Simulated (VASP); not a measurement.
# Hf7ZnHO16 (a cell with a defect) in VASP: further runs

The runs below take Hf7ZnHO16 (a cell with a defect) through single point, with PBE.

All numbers are computed with VASP 6.6.1; they aren't measurements. Logs are shortened: lines on timing, memory, paths and dates and some standing lists are left out, and cuts for length are marked.

### 1 The cell of the first run

The cell holds a defect, 25 atoms: a = 7.471 Å, b = 6.784 Å, c = 7.336 Å, α = 63.75°, β = 65.72°, γ = 61.72°.

### 2 Single point, PBE, collinear spin

File INCAR:

```
SYSTEM = Hf7ZnHO16
PREC = Accurate
ENCUT = 520
EDIFF = 1E-6
ISMEAR = -1
SIGMA = 0.01
LREAL = .FALSE.
LASPH = .TRUE.
NELM = 200
ALGO = Normal
ISIF = 2
LWAVE = .FALSE.
LCHARG = .FALSE.
ISPIN = 2
MAGMOM = -0.01 0 0 -0.01 0 -0.01 0 0.02 0 0.01 0.01 0.02 0.03 0.01 0.01 0.01 0.05 0 0.06 0.2 0.13 0.26 0.17 0.08 0
LORBIT = 11
NUPDOWN = 1.0
LMAXMIX = 4
GGA = PE
NBANDS = 112
GGA_COMPAT = .FALSE.
```

File KPOINTS:

```
regular mesh
0
G
  1 1 1
  0 0 0
```

File POSCAR:

```
Hf7ZnHO16
1.0
   -0.8929106187      5.2124939765      5.2775973300
    4.2687115496      0.0000000000      5.2725637241
    5.1616221682      5.2124939765     -0.0050336059
Hf Zn O H
7 1 16 1
Direct
    0.4480823210      0.2670521497      0.0118680418
    0.9501478854      0.7746700378      0.5050508619
    0.0262340741      0.7739265229      0.9361855183
    0.5227714304      0.2770195565      0.4390944560
    0.0810387725      0.2186394446      0.4747439697
    0.5578722335      0.7408108962      0.9703356311
    0.9935332394      0.2253058955      0.0465996551
    0.4748399180      0.7201945626      0.5288011549
    0.1323154851      0.8491415887      0.6000491624
    0.6481345853      0.3414327728      0.0903313652
    0.1121447293      0.4172869061      0.1331397762
    0.6312778580      0.9287951888      0.6376650327
    0.3638750255      0.6597997153      0.8917184746
    0.8798076301      0.1607281745      0.3771852239
    0.4062077862      0.0872030850      0.3596381589
    0.9042552311      0.5812994291      0.8572870695
    0.3056151843      0.0312005066      0.0392201382
    0.8064799874      0.5262633230      0.5468389139
    0.0419681389      0.1307530054      0.7936788837
    0.5537131980      0.6151498725      0.2856872140
    0.2050214855      0.4665108515      0.4609788909
    0.7046831562      0.9687827106      0.9588032524
    0.4777496844      0.3600822976      0.6976124825
    0.9637501536      0.8719214219      0.1913810590
    0.7733848079      0.4472523371      0.6980450165
```

Potentials or basis: VASP PAW PBE potentials, release 64 (Hf_pv, Zn, O, H).

Launch:

```sh
cat potpaw_PBE.64/Hf_pv/POTCAR potpaw_PBE.64/Zn/POTCAR potpaw_PBE.64/O/POTCAR potpaw_PBE.64/H/POTCAR > POTCAR
mpirun -np 1 vasp_gam > vasp.out
```

OUTCAR:

```text
SYSTEM = Hf7ZnHO16
   PREC = Accurate
   ENCUT = 520
   EDIFF = 1E-6
   ISMEAR = -1
   LREAL = .FALSE.
   LASPH = .TRUE.
   NELM = 200
   ISIF = 2
   ISPIN = 2
   LORBIT = 11
   NUPDOWN = 1.0
   GGA = PE

 ion  position               nearest neighbor table
   1  0.448  0.267  0.012-  23 2.05  22 2.08  10 2.12  11 2.16  17 2.21  15 2.25  13 2.25   5 3.37
                             6 3.39   3 3.40   4 3.44   7 3.44   6 3.54
   2  0.950  0.775  0.505-  24 2.07   9 2.08  12 2.09  21 2.10  14 2.22  18 2.25  16 2.28   4 3.40
                             7 3.42   3 3.43   6 3.47   5 3.48   5 3.51
   3  0.026  0.774  0.936-  24 2.06  22 2.10  11 2.13   9 2.15  13 2.18  19 2.21  16 2.26   7 3.38
                             1 3.40   5 3.42   2 3.43   8 3.44   6 3.51   7 3.55
   4  0.523  0.277  0.439-  23 2.07  21 2.07  12 2.11  20 2.14  15 2.21  10 2.25  14 2.30   8 3.18
                             2 3.40   5 3.40   1 3.44   7 3.49   6 3.50
   5  0.081  0.219  0.475-  19 2.07  15 2.08   9 2.15  14 2.15  18 2.21  21 2.22  11 2.23   8 3.25
                             1 3.37   4 3.40   3 3.42   7 3.44   2 3.48   2 3.51
   6  0.558  0.741  0.970-  17 2.07  20 2.07  13 2.11  12 2.17  16 2.22  22 2.24  10 2.28   1 3.39
                             2 3.47   7 3.48   4 3.50   3 3.51   1 3.54
   7  0.994  0.225  0.047-  17 2.06  19 2.07  16 2.12  14 2.12  24 2.23  10 2.24  11 2.27   3 3.38
                             2 3.42   1 3.44   5 3.44   6 3.48   4 3.49   3 3.55
   8  0.475  0.720  0.529-  20 1.97  15 2.14   9 2.18  23 2.19  18 2.22  13 2.34   4 3.18   5 3.25
                             3 3.44
   9  0.132  0.849  0.600-   2 2.08   5 2.15   3 2.15   8 2.18
  10  0.648  0.341  0.090-   1 2.12   7 2.24   4 2.25   6 2.28
  11  0.112  0.417  0.133-   3 2.13   1 2.16   5 2.23   7 2.27
  12  0.631  0.929  0.638-   2 2.09   4 2.11   6 2.17
  13  0.364  0.660  0.892-   6 2.11   3 2.18   1 2.25   8 2.34
  14  0.880  0.161  0.377-   7 2.12   5 2.15   2 2.22   4 2.30
  15  0.406  0.087  0.360-   5 2.08   8 2.14   4 2.21   1 2.25
  16  0.904  0.581  0.857-   7 2.12   6 2.22   3 2.26   2 2.28
  17  0.306  0.031  0.039-   7 2.06   6 2.07   1 2.21
  18  0.806  0.526  0.547-  25 0.98   5 2.21   8 2.22   2 2.25
  19  0.042  0.131  0.794-   7 2.07   5 2.07   3 2.21
  20  0.554  0.615  0.286-   8 1.97   6 2.07   4 2.14
  21  0.205  0.467  0.461-   4 2.07   2 2.10   5 2.22
  22  0.705  0.969  0.959-   1 2.08   3 2.10   6 2.24
  23  0.478  0.360  0.698-   1 2.05   4 2.07   8 2.19
  24  0.964  0.872  0.191-   3 2.06   2 2.07   7 2.23
  25  0.773  0.447  0.698-  18 0.98

  LATTYP: Found a base centered monoclinic cell.
 ALAT       =    10.3232492453
 B/A-ratio  =     1.0098552990
 C/A-ratio  =     0.6571515134
 COS(beta)  =    -0.6284796799

  Lattice vectors:

 A1 = (  -5.1616221683,   5.2124939765,   0.0050336059)
 A2 = (  -5.1616221682,  -5.2124939765,   0.0050336059)
 A3 = (   4.2687115496,   0.0000000000,   5.2725637241)

Analysis of symmetry for initial positions (statically):
=====================================================================
 Subroutine PRICEL returns:
 Original cell was already a primitive cell.

 Routine SETGRP: Setting up the symmetry group for a
[... 210 lines left out ...]

 spin component 1

 k-point     1 :       0.0000    0.0000    0.0000
  band No.  band energies     occupation
      1     -27.0794      1.00000
      2     -27.0188      1.00000
      3     -26.9709      1.00000
      4     -26.9615      1.00000
      5     -26.9006      1.00000
      6     -26.8685      1.00000
[... 93 lines left out ...]
    100       8.2569      0.00000
    101       8.4710      0.00000
 Fermi energy:         2.6727545737

 spin component 2

 k-point     1 :       0.0000    0.0000    0.0000
  band No.  band energies     occupation
      1     -27.0817      1.00000
      2     -27.0216      1.00000
      3     -26.9731      1.00000
      4     -26.9643      1.00000
      5     -26.9039      1.00000
      6     -26.8725      1.00000
[... 93 lines left out ...]
    100       8.2571      0.00000
    101       8.4855      0.00000
 [bands above 101 left out]

------------------------ aborting loop because EDIFF is reached ----------------------------------------

  FORCE on cell =-STRESS in cart. coord.  units (eV):
  Direction    XX          YY          ZZ          XY          YZ          ZX
  --------------------------------------------------------------------------------------
  -------------------------------------------------------------------------------------
  Total       -0.9270199     -4.3353522     -4.2440719     -0.5835370      1.9218249      1.9395398
  in kB       -5.2308622    -24.4629375    -23.9478733     -3.2927033     10.8442130     10.9441721
  external PRESSURE =     -17.8805576 kB  Pullay stress =       0.0000000 kB

 VOLUME and BASIS-vectors are now :
 -----------------------------------------------------------------------------
  energy-cutoff  :      520.00
  volume of cell :      283.94
      direct lattice vectors                 reciprocal lattice vectors
    -0.892910619  5.212493977  5.277597330    -0.096792351  0.095923372  0.078363895
     4.268711550  0.000000000  5.272563724     0.096977163 -0.095923372  0.111147536
     5.161622168  5.212493977 -0.005033606     0.096792351  0.095923372 -0.078363895

 POSITION                                       TOTAL-FORCE (eV/Angst)
 -----------------------------------------------------------------------------------
      0.80113      2.39749      3.77279         0.054528     -0.104592      0.063112
      5.06533      7.58521      9.09645         0.149269     -0.055956      0.060593
      8.11248      5.01661      4.21432        -0.205566      0.132738      0.149561
      2.98217      5.01372      4.21737        -0.057896      0.133340     -0.110193
      3.31140      2.89701      1.57809        -0.216772      0.045077     -0.176731
      7.67268      7.96577      6.84531        -0.163494     -0.105404      0.048001
[... 17 lines left out ...]
      3.84928      6.02111      9.68258         0.045510      0.076904     -0.244971
      4.82167      7.66982      6.43627         0.012797      0.049801     -0.023349
 -----------------------------------------------------------------------------------
    total drift:                                0.001855      0.001090     -0.000512

  FREE ENERGIE OF THE ION-ELECTRON SYSTEM (eV)
  ---------------------------------------------------
  free  energy   TOTEN  =      -229.8426860520 eV

  energy  without entropy=     -229.8426811167  energy(sigma->0) =     -229.84268358

 total charge

# of ion       s       p       d       tot
------------------------------------------
    1        0.308   6.610   1.462   8.380
    2        0.310   6.611   1.472   8.394
    3        0.307   6.606   1.424   8.336
    4        0.306   6.590   1.451   8.346
    5        0.308   6.605   1.443   8.357
    6        0.307   6.602   1.425   8.334
[... 17 lines left out ...]
   24        1.561   3.515   0.000   5.076
   25        0.618   0.126   0.000   0.745
--------------------------------------------------
tot         28.103 103.021  20.012 151.137

 magnetization (x)

# of ion       s       p       d       tot
------------------------------------------
    1       -0.001  -0.002  -0.014  -0.017
    2       -0.000  -0.001  -0.006  -0.008
    3       -0.000  -0.001  -0.009  -0.011
    4       -0.001  -0.003  -0.013  -0.017
    5       -0.001  -0.001  -0.004  -0.006
    6       -0.001  -0.003  -0.012  -0.015
[... 17 lines left out ...]
   24        0.001   0.067   0.000   0.068
   25        0.000   0.000   0.000   0.000
--------------------------------------------------
tot          0.006   0.862  -0.045   0.824
```

OSZICAR:

```text
N       E                     dE             d eps       ncg     rms          rms(c)
DAV:   1     0.241392438397E+04    0.24139E+04   -0.10471E+05   448   0.179E+03
DAV:   2     0.543560659041E+02   -0.23596E+04   -0.22336E+04   592   0.526E+02
[... 13 lines left out ...]
DAV:  16    -0.229842677768E+03    0.19531E-03   -0.13495E-03   656   0.341E-01    0.106E-01
DAV:  17    -0.229842688145E+03   -0.10377E-04   -0.48509E-04   576   0.797E-02    0.548E-02
DAV:  18    -0.229842686546E+03    0.15989E-05   -0.91619E-05   616   0.360E-02    0.335E-02
DAV:  19    -0.229842685943E+03    0.60257E-06   -0.15636E-05   608   0.486E-02    0.183E-02
DAV:  20    -0.229842686170E+03   -0.22687E-06   -0.10040E-05   520   0.129E-02    0.799E-03
DAV:  21    -0.229842686052E+03    0.11821E-06   -0.16988E-06   312   0.102E-02
   1 F= -.22984269E+03 E0= -.22984268E+03  d E =-.493533E-05  mag=     1.0000
```

stdout:

```text
POSCAR found type information on POSCAR HfZnO H
 POSCAR found :  4 types and      25 ions
 scaLAPACK will be used
 -----------------------------------------------------------------------------
|                                                                             |
|                                                                             |
|     You have a (more or less) 'large supercell' and for larger cells it     |
|     might be more efficient to use real-space projection operators.         |
|     Therefore, try LREAL= Auto in the INCAR file.                           |
|     Mind: For very accurate calculation, you might also keep the            |
|     reciprocal projection scheme (i.e. LREAL=.FALSE.).                      |
|                                                                             |
 -----------------------------------------------------------------------------

 LDA part: xc-table for (Slater+PW92), standard interpolation
 POSCAR, INCAR and KPOINTS ok, starting setup
 FFT: planning ... GRIDC
 FFT: planning ... GRID_SOFT
 FFT: planning ... GRID
 WAVECAR not read
 entering main loop
```

It took 3.6 min on 1 thread of Intel Xeon (Emerald Rapids), shared host; peak memory 0.52 GiB.

Results:

| Item | Value |
| --- | --- |
| Free energy | -229.8427 eV |
| Pressure | -1.8 GPa |
| Largest force | 0.409 eV/Å |
| Net moment | 1.00 μB per cell |
| Site moments | Hf -0.02, -0.01 (each value once); Zn +0.01; O +0.00, +0.01, +0.03, +0.04, +0.05, +0.18, +0.11, +0.21, +0.15, +0.07 (each value once); H +0.00 μB |
| Valence electrons inside the program's atomic spheres | Hf 8.38, 8.39, 8.34, 8.35, 8.36, 8.33 (each value once); Zn 10.62; O 5.10, 5.08, 5.09, 5.06, 5.15, 5.03, 5.04 (each value once); H 0.74 |

Forces in eV/Å, atoms in the order of the input:
```
Hf   0.055 -0.105  0.063
Hf   0.149 -0.056  0.061
Hf  -0.206  0.133  0.150
Hf  -0.058  0.133 -0.110
Hf  -0.217  0.045 -0.177
Hf  -0.163 -0.105  0.048
Hf   0.139  0.027 -0.103
Zn   0.106  0.139 -0.005
O    0.370 -0.060 -0.163
O   -0.067  0.094 -0.008
O   -0.167  0.120  0.077
O   -0.061  0.146  0.187
O    0.150  0.033 -0.066
O   -0.149 -0.101  0.216
O    0.256 -0.250  0.118
O    0.121 -0.089 -0.019
O    0.147  0.126 -0.199
O   -0.042  0.059  0.031
O   -0.032 -0.056  0.186
O   -0.221 -0.192 -0.086
O   -0.096  0.031  0.169
O    0.000 -0.086  0.252
O   -0.071 -0.112 -0.351
O    0.046  0.077 -0.245
H    0.013  0.050 -0.023
```

Caveat: the k points lie up to 1.11 Å⁻¹ apart, too coarse for converged energies, forces and pressures; spin-orbit coupling is left out, which moves the levels of the heavy elements; the total moment is fixed, so each spin has its own Fermi level and the state may be an excited one.

### 3 Single point, PBE

File INCAR:

```
ALGO = Normal ; EDIFF = 1E-6
ENCUT = 520 ; GGA = PE
GGA_COMPAT = F ; ISIF = 2
ISMEAR = -1 ; LASPH = T
LCHARG = F ; LREAL = F
LWAVE = F ; NBANDS = 108
NELECT = 180.0 ; NELM = 120
PREC = Accurate ; SIGMA = 0.01
```

File KPOINTS:

```
k-points
0
Gamma
  1 1 1
```

File POSCAR:

```
Hf7ZnHO16
1.0
   -0.8929106187      5.2124939765      5.2775973300
    4.2687115496      0.0000000000      5.2725637241
    5.1616221682      5.2124939765     -0.0050336059
Hf Zn O H
7 1 16 1
Direct
    0.4508700772      0.2666787437      0.0037938240
    0.9486270834      0.7778545852      0.5031758768
    0.0219514715      0.7781602595      0.9366938196
    0.5169948460      0.2835186148      0.4397091025
    0.0828945811      0.2201303044      0.4734062536
    0.5587066236      0.7413789978      0.9721526132
    0.9930860129      0.2256100644      0.0472085031
    0.4748404123      0.7197916383      0.5243370949
    0.1321045125      0.8495198249      0.5998350571
    0.6509794707      0.3378797871      0.0859905630
    0.1104753161      0.4185771186      0.1306828654
    0.6310960226      0.9311180459      0.6325412624
    0.3631614385      0.6612625632      0.8963368550
    0.8814434783      0.1616009296      0.3772278697
    0.4049331026      0.0882979781      0.3580615912
    0.9052423245      0.5806032129      0.8539708438
    0.3056795800      0.0311017481      0.0414969546
    0.8046977833      0.5255204926      0.5481468321
    0.0459812750      0.1303916484      0.7920470260
    0.5634724408      0.6089167799      0.2799219663
    0.2020294323      0.4700066905      0.4532871310
    0.7070373129      0.9707920288      0.9523526718
    0.4603103804      0.3709828225      0.6956908160
    0.9619390586      0.8761591538      0.1916290892
    0.7751735140      0.4488046161      0.6998080078
```

Potentials or basis: VASP PAW PBE potentials, release 64 (Hf_pv, Zn, O, H).

Launch:

```sh
cat potpaw_PBE.64/Hf_pv/POTCAR potpaw_PBE.64/Zn/POTCAR potpaw_PBE.64/O/POTCAR potpaw_PBE.64/H/POTCAR > POTCAR
mpirun -np 1 vasp_gam > vasp.out
```

Run time: 1.7 min. Hardware: 1 thread of Intel Xeon 8481C, shared host; peak memory 0.4 GiB.

Results (log left out):

* Free energy: -227.1197 eV
* Largest force: 0.398 eV/Å

Forces in eV/Å, atoms in the order of the input:
```
Hf   0.086 -0.060 -0.002
Hf   0.114  0.024  0.099
Hf  -0.124 -0.002  0.058
Hf  -0.030 -0.053 -0.017
Hf  -0.137  0.085 -0.155
Hf  -0.086  0.150  0.088
Hf   0.181 -0.032 -0.062
Zn   0.043  0.062  0.036
O    0.364 -0.060 -0.149
O   -0.070  0.119 -0.016
O   -0.193  0.120  0.096
O   -0.030  0.106  0.185
O    0.081 -0.016 -0.053
O   -0.198 -0.078  0.156
O    0.201 -0.207  0.110
O    0.120 -0.126 -0.019
O    0.144  0.057 -0.163
O   -0.011  0.055 -0.001
O   -0.074 -0.058  0.213
O   -0.144 -0.180 -0.123
O   -0.156 -0.014  0.094
O   -0.091 -0.067  0.188
O   -0.046  0.008 -0.320
O    0.037  0.104 -0.234
H    0.019  0.063 -0.009
```

Levels at points of the mesh, in eV from the Fermi level:
| k point | band 88 | band 89 | band 90 | band 91 | band 92 | band 93 |
| --- | --- | --- | --- | --- | --- | --- |
| (0.00, 0.00, 0.00) | -0.64 | -0.46 | -0.36 | 3.93 | 4.16 | 4.33 |

Caveat: the k points lie up to 1.11 Å⁻¹ apart, too coarse for converged energies, forces and pressures; the cell carries a net charge on a neutralising background, which shifts energy and pressure; the cell is charged against a uniform background, so pressure and absolute levels hang on convention; spin-orbit coupling is left out, which moves the levels of the heavy elements.

### 4 Single point, PBE

File INCAR:

```
PREC     = Accurate       # precision mode
ENCUT    = 520            # plane-wave cutoff, eV
EDIFF    = 1E-6           # SCF threshold, eV
ISMEAR   = -1             # smearing method
SIGMA    = 0.01           # smearing width, eV
LREAL    = False          # projectors in reciprocal space
LASPH    = True           # aspherical terms in the spheres
NELM     = 120            # most SCF steps
ALGO     = Normal         # electronic algorithm
ISIF     = 2              # what is computed and relaxed
LWAVE    = False          # write WAVECAR
LCHARG   = False          # write CHGCAR
GGA      = PE             # functional
NELECT   = 178.0        
NBANDS   = 108            # bands
GGA_COMPAT= False
```

File KPOINTS:

```
Automatic mesh
0
Gamma
  1 1 1
```

File POSCAR:

```
Hf7ZnHO16
1.0
   -0.8929106187      5.2124939765      5.2775973300
    4.2687115496      0.0000000000      5.2725637241
    5.1616221682      5.2124939765     -0.0050336059
Hf Zn O H
7 1 16 1
Direct
    0.4521273130      0.2640667009      0.0136352368
    0.9513784353      0.7747792179      0.5042489802
    0.0304507866      0.7715556011      0.9331764176
    0.5246504503      0.2749050486      0.4352305026
    0.0794921954      0.2207816079      0.4714661188
    0.5638595267      0.7373421124      0.9664306757
    0.9946053718      0.2272019855      0.0443305807
    0.4724642286      0.7170625659      0.5334170134
    0.1332140431      0.8511218598      0.5976123941
    0.6511537296      0.3413139334      0.0907828715
    0.1149806848      0.4160628210      0.1309192617
    0.6317422226      0.9303884370      0.6379978808
    0.3703499908      0.6567670963      0.8858707388
    0.8765342524      0.1631675158      0.3768408792
    0.4070652133      0.0885043160      0.3574637840
    0.9056783314      0.5816360493      0.8549574581
    0.3107035724      0.0327449547      0.0298384032
    0.8033630106      0.5290765750      0.5459169889
    0.0386527672      0.1346044821      0.7923121960
    0.5375490047      0.6251240694      0.2874445183
    0.2036925139      0.4640925829      0.4648076968
    0.7093642926      0.9648828101      0.9610968276
    0.4722078915      0.3584127457      0.6985126713
    0.9752843009      0.8684244097      0.1878796052
    0.7758139199      0.4477596983      0.6971239662
```

Launch:

```sh
cat potpaw_PBE.64/Hf_pv/POTCAR potpaw_PBE.64/Zn/POTCAR potpaw_PBE.64/O/POTCAR potpaw_PBE.64/H/POTCAR > POTCAR
mpirun -np 1 vasp_gam > vasp.out
```

Wall time 4.3 min (1 thread of Intel Xeon 8481C, shared host); peak memory 0.39 GiB.

It converged, with:

```yaml
Free_energy: -232.1827 eV
Largest_force: 0.472 eV/Å
```

Forces on the atoms (eV/Å):
```
Hf  -0.121 -0.251  0.034
Hf   0.007 -0.040  0.062
Hf  -0.200  0.112  0.256
Hf   0.174  0.150 -0.162
Hf  -0.170  0.113 -0.222
Hf   0.005 -0.135  0.044
Hf  -0.072  0.110 -0.092
Zn   0.096  0.070  0.004
O    0.356 -0.051 -0.138
O   -0.023  0.072 -0.065
O   -0.097  0.219  0.039
O   -0.090  0.131  0.198
O    0.161  0.041 -0.020
O   -0.080 -0.099  0.306
O    0.246 -0.178  0.108
O    0.147 -0.076 -0.040
O    0.235  0.060 -0.207
O   -0.049 -0.027 -0.010
O   -0.074 -0.041  0.186
O   -0.437 -0.164 -0.068
O   -0.087  0.074  0.206
O   -0.002 -0.064  0.265
O   -0.145 -0.095 -0.384
O    0.197  0.003 -0.288
H    0.023  0.064 -0.014
```

Levels at points of the mesh, in eV from the Fermi level:
```
           k point  band 86  band 87  band 88  band 89  band 90  band 91  band 92  band 93
(0.00, 0.00, 0.00)    -0.41    -0.36    -0.03    -0.02     0.01     4.70     4.87     5.01
```

Caveat: the k points lie up to 1.11 Å⁻¹ apart, too coarse for converged energies, forces and pressures; the cell carries a net charge on a neutralising background, which shifts energy and pressure; the cell is charged against a uniform background, so pressure and absolute levels hang on convention; spin-orbit coupling is left out, which moves the levels of the heavy elements.

(Continued in part 2 of 2.)
